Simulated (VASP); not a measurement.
# Ti3S2 (R32) in VASP: further runs, part 2 of 2

VASP 6.6.1.

**4. Relaxation of cell and atoms, PBEsol, target pressure 30 GPa, at which the enthalpy is minimised**

INCAR reads:

```
  PREC = Accurate
  ENCUT = 600
  EDIFF = 1E-7
  ISMEAR = -1
  SIGMA = 0.05
  LREAL = False
  LASPH = True
  NELM = 100
  ALGO = Normal
  ISIF = 3
  LWAVE = False
  LCHARG = False
  GGA = PS
  IBRION = 2
  NSW = 60
  EDIFFG = -0.01
  PSTRESS = 300.0
```

KPOINTS reads:

```
regular mesh
0
Gamma
  6 6 6
```

POSCAR reads:

```
Ti3S2
1.0
    2.7131139241      1.5664170544      3.2376184047
   -2.7131139241      1.5664170544      3.2376184047
    0.0000000000     -3.1328341088      3.2376184047
Ti S
3 2
Direct
    0.0000000000      0.3356550000      0.6643450000
    0.6643450000      0.0000000000      0.3356550000
    0.3356550000      0.6643450000      0.0000000000
    0.1678390000      0.1678390000      0.1678390000
    0.8321610000      0.8321610000      0.8321610000
```

Run with:

```
$ cat potpaw_PBE.64/Ti_sv/POTCAR potpaw_PBE.64/S/POTCAR > POTCAR
$ mpirun -np 1 vasp_std > vasp.out
```

Run time: 14 min. Hardware: 1 thread of Intel Xeon Platinum 8488C (Sapphire Rapids), shared host; peak memory 0.26 GiB.

It converged, with:

| Quantity | Value |
| --- | --- |
| Free energy | -38.0831 eV |
| Relaxed volume | 13.51 Å³/atom |
| Relaxed cell | a = 4.248 Å, b = 4.248 Å, c = 4.248 Å, α = 72.21°, β = 72.21°, γ = 72.21° |
| Space group after relaxing (to 0.1 Å) | R32 (No. 155) |
| Energy change on relaxing (the run minimises the enthalpy) | +193.0 meV/atom |
| Ionic steps | 17 |
| Pressure after relaxing | 30.0 GPa |
| Largest force after relaxing | 0.006 eV/Å |
| Band gap on the k mesh | zero (bands 24 and 25 overlap by 0.22 eV) |

Forces on the atoms (eV/Å):
```
Ti   0.000  0.000  0.000
Ti   0.000  0.000  0.000
Ti   0.000  0.000  0.000
S    0.000  0.000  0.006
S    0.000  0.000 -0.006
```

Step by step:
```
step  energy change (eV)  largest force (eV/Å)  pressure (GPa)  volume (Å³)
   1              0.0000                0.0360           -4.29        82.56
   2             14.1425                3.4702          213.73        47.12
   3              0.6088                0.4715           23.81        70.17
   4              0.8088                0.5462           28.12        68.93
   5              0.9001                0.5784           29.99        68.43
   6              0.9071                0.4856           29.94        68.10
   7              0.9488                0.7595           30.10        67.81
   8              0.9528                0.1541           29.66        67.65
   9              0.9536                0.1375           29.65        67.64
  10              0.9943                0.0722           30.68        67.41
  11              1.0013                0.0821           30.85        67.37
  12              0.9221                0.0276           29.30        67.79
  13              0.9512                0.0480           29.88        67.63
  14              0.9586                0.0267           29.99        67.59
  15              0.9597                0.0317           30.00        67.58
  16              0.9617                0.0169           30.01        67.57
  17              0.9650                0.0064           30.01        67.56
```

Final structure:
```
Ti S
1.0
     2.50305    1.44514    3.11268
    -2.50305    1.44514    3.11268
     0.00000   -2.89027    3.11268
Ti S
3 2
Direct
  0.00000 0.34783 0.65217
  0.65217 0.00000 0.34783
  0.34783 0.65217 0.00000
  0.16173 0.16173 0.16173
  0.83827 0.83827 0.83827
```

Levels at points of the mesh, in eV from the Fermi level:
| k point | band 22 | band 23 | band 24 | band 25 | band 26 | band 27 |
| --- | --- | --- | --- | --- | --- | --- |
| (0.00, 0.00, 0.00) | -1.99 | -0.05 | -0.05 | 0.70 | 0.70 | 2.31 |
| (0.50, 0.00, 0.00) | -1.19 | -0.99 | -0.51 | 0.04 | 0.81 | 1.55 |
| (0.50, 0.50, 0.00) | -1.33 | -0.84 | -0.31 | -0.15 | 0.95 | 1.62 |
| (0.50, 0.50, 0.50) | -0.37 | -0.35 | -0.35 | 0.44 | 0.44 | 1.18 |

Caveat: the cell is relaxed towards a set pressure, so the run minimises the enthalpy, not the energy; the volume moved by over 15 % at a fixed basis, so the end points are rough; the PAW data sets were made with another functional, which shifts forces and pressure a little.

**5. Single point, HSE06**

POSCAR is that of step 4.

INCAR.step1 reads:

```
SYSTEM = Ti3S2
PREC = Accurate
ENCUT = 520
EDIFF = 1E-5
ISMEAR = -1
SIGMA = 0.05
LREAL = .False.
LASPH = .True.
NELM = 100
ALGO = Normal
ISIF = 2
LWAVE = .True.
LCHARG = .False.
GGA = PE
NBANDS = 32
KPAR = 2
```

INCAR.step2 reads:

```
SYSTEM = Ti3S2
PREC = Accurate
ENCUT = 520
EDIFF = 1E-7
ISMEAR = -1
SIGMA = 0.05
LREAL = .False.
LASPH = .True.
NELM = 100
ALGO = Normal
ISIF = 2
LWAVE = .False.
LCHARG = .False.
GGA = PE
LHFCALC = .True.
HFSCREEN = 0.2079
PRECFOCK = Fast
ISTART = 1
NBANDS = 32
KPAR = 2
```

KPOINTS reads:

```
regular mesh
0
Gamma
  4 4 4
  0 0 0
```

Run with:

```
$ cat potpaw_PBE.64/Ti_sv/POTCAR potpaw_PBE.64/S/POTCAR > POTCAR
$ cp INCAR.step1 INCAR
$ mpirun -np 2 vasp_std > vasp.out
$ cp INCAR.step2 INCAR
$ mpirun -np 2 vasp_std > vasp.out
```

Run time: 23 min. Hardware: 2 MPI ranks of Intel Xeon 6975P-C (Granite Rapids), shared host; peak memory 0.33 GiB.

The run converged. Its results:

- Free energy: -44.0513 eV
- Pressure: -3.6 GPa
- Largest force: 0.097 eV/Å
- Band gap on the k mesh: zero (bands 24 and 25 overlap by 0.06 eV)

Forces in eV/Å, atoms in the order of the input:
```
Ti   0.048 -0.084  0.000
Ti   0.048  0.084  0.000
Ti  -0.097  0.000  0.000
S    0.000  0.000  0.044
S    0.000  0.000 -0.044
```

Stress tensor (GPa, compression positive):
```
-3.48  0.00  0.00
 0.00 -3.48  0.00
 0.00  0.00 -3.77
```

Levels at points of the mesh, in eV from the Fermi level:
| k point | band 22 | band 23 | band 24 | band 25 | band 26 | band 27 |
| --- | --- | --- | --- | --- | --- | --- |
| (0.00, 0.00, 0.00) | -1.61 | -0.20 | -0.20 | 0.99 | 0.99 | 2.38 |
| (0.50, 0.00, 0.00) | -1.17 | -0.86 | -0.67 | -0.03 | 1.36 | 1.94 |
| (0.50, 0.50, 0.00) | -1.18 | -0.99 | -0.37 | 0.38 | 1.15 | 1.99 |
| (0.50, 0.50, 0.50) | -0.23 | -0.23 | 0.01 | 0.60 | 0.60 | 1.44 |

Caveat: the k points lie up to 0.37 Å⁻¹ apart; the PAW data sets were made with another functional, which shifts forces and pressure a little.

**6. Summary**

| task | level | cell | k mesh | cutoff (eV) | grid for exact exchange (PRECFOCK) | share of exact exchange | screening parameter | gap on the mesh (eV) | pressure (GPa) | largest force (eV/Å) |
| --- | --- | --- | --- | --- | --- | --- | --- | --- | --- | --- |
| relaxation of cell and atoms | PBEsol | relaxed to 10 GPa | 6 × 6 × 6 | 600 | - | - | - | none | 10.0 | 0.01 |
| relaxation of cell and atoms | PBEsol | relaxed to 20 GPa | 6 × 6 × 6 | 600 | - | - | - | none | 20.0 | 0.01 |
| relaxation of cell and atoms | PBEsol | relaxed to 30 GPa | 6 × 6 × 6 | 600 | - | - | - | none | 30.0 | 0.01 |
| single point | HSE06 | as given | 4 × 4 × 4 | 520 | Fast | 0.25 | 0.2079 1/Å | none | -3.6 | 0.10 |

Alike in all rows: potentials or basis VASP PAW PBE potentials, release 64 (Ti_sv, S); no spin polarisation; smearing fermi-dirac 0.05 eV.

Caveats: some runs use coarse meshes; the PAW data sets were made with another functional, which shifts forces and pressure a little; the cell is relaxed towards a set pressure, so the run minimises the enthalpy, not the energy (at least some runs); the volume moved by over 15 % at a fixed basis, so the end points are rough (at least some runs).

Absolute energies hang on the potentials; compare differences alone.
